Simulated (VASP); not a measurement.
# TiCo: single point with LDA

Crystal: TiCo.

```xyz
2
Lattice="2.9861 0.0000 0.0000 0.0000 2.9861 0.0000 0.0000 0.0000 2.9861" Properties=species:S:1:pos:R:3 pbc="T T T"
Ti    0.0000    0.0000    0.0000
Co    1.4931    1.4931    1.4931
```

```
Program             : VASP 6.6.1
Task                : single point
Functional          : LDA
Potentials or basis : VASP PAW LDA potentials, release 64 (Ti_sv, Co)
Cutoff              : 600 eV
k mesh              : 5 × 5 × 5
Occupations         : fermi-dirac, width 0.15 eV
Spin                : non-collinear spin, typed start, spin-orbit coupling
Starting moments    : [[0.0, 0.0, 0.0], [0.0, 0.0, 2.5]] μB
```

- Pressure: -14.6 GPa
- Net moment: 0.03 μB per cell
- Valence electrons inside the program's atomic spheres: Ti 10.31; Co 8.32

Moments on the atoms (μB; x, y, z):
```
Ti  0.00 0.00 0.00
Co  0.00 0.00 0.03
```

Wall time 38 s on 1 thread of Intel Xeon 8481C (shared host), peak memory 0.19 GiB.

Caveat: the k points lie up to 0.42 Å⁻¹ apart.
